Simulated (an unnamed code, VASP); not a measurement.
# Cr in VASP and in the unnamed code

The input INCAR:

```
SYSTEM = Cr
PREC = Accurate ; ENCUT = 520
EDIFF = 1E-6 ; ISMEAR = -1
SIGMA = 0.05 ; LREAL = .FALSE.
LASPH = .TRUE. ; NELM = 150
ALGO = Normal ; ISIF = 2
LWAVE = .FALSE. ; LCHARG = .FALSE.
ISPIN = 2 ; MAGMOM = 1.45 -1.45
LORBIT = 11 ; LMAXMIX = 4
GGA = CA ; NBANDS = 23
```

Contents of KPOINTS:

```
regular mesh
0
G
  12 12 12
  0 0 0
```

The input POSCAR:

```
Cr
1.0
    0.0000000000      2.4008978844      2.4008978844
    2.4008978844      0.0000000000      2.4008978844
    2.4008978844      2.4008978844      0.0000000000
Cr
2
Direct
    0.1250000000      0.1250000000      0.1250000000
    0.8750000000      0.8750000000      0.8750000000
```

Input for the unnamed code:

```yaml
crystal:
  lattice:
    - [0.0, 2.4008978844, 2.4008978844]
    - [2.4008978844, 0.0, 2.4008978844]
    - [2.4008978844, 2.4008978844, 0.0]
  atoms:
    - { symbol: Cr, position: [0.125, 0.125, 0.125], spin: 1.45 }
    - { symbol: Cr, position: [0.875, 0.875, 0.875], spin: -1.45 }
hamiltonian:
  xc: lda
  pseudopotentials:
    kind: paw
    paw:
      Cr: "pseudopotentials/Cr.paw"
basis:
  ecutwfc: 420
  fft_grid_basis: typed
kpoints:
  mp_grid: { grid: [12, 12, 12], shift: [0, 0, 0] }
magnetization:
  spin_polarized: true
scf:
  occupations: { method: fermi_dirac, width: 0.05 }
  lower_state_search: "off"
output:
  stress: true
  write_density: true
  write_potential: true
  elf: true
  volumetric_format: npy
```

Alike in both runs: task single point; functional LDA; k mesh 12 × 12 × 12; occupations fermi-dirac, width 0.05 eV; collinear spin.

```csv
,VASP,unnamed code
version,VASP 6.6.1,unnamed code
potentials or method,"VASP PAW LDA potentials, release 64 (Cr_pv), cutoff 520 eV","plane waves (420 eV) with PAW, scalar-relativistic"
valence electrons in the cell,24,28
```

VASP gave:

- pressure (GPa): 14.2
- net moment per atom (μB): 0.00
- size of the moment on the site where the two differ most (μB): 0.00

Problem. What did the unnamed code give for the same quantities?

Solution. Pressure (GPa): 13.1; net moment per atom (μB): 0.00; size of the moment on the site where the two differ most (μB): 0.47.

LDA's correlation is that of Perdew and Zunger in VASP and of Perdew and Wang (1992) in the unnamed code. Site moments also hang on the region over which each program counts them. VASP's potentials hold 24 valence electrons a cell and the unnamed code's 28, so a difference there can come from the potentials and not from the codes.

How long it took:

|  | VASP | unnamed code |
| --- | --- | --- |
| wall time | not given | 16 s |
| run on | 1 core | 2 threads |
| processor | Intel Xeon Platinum 8488C (Sapphire Rapids) | Arm Neoverse V1 |
| launch command | `mpirun -np 1 vasp_std > vasp.out` | not recorded |

Each run was timed once on a shared host, so it is rough. A time includes anything else that the run computed. The unnamed code was a development build. These times show the scale of the cost.
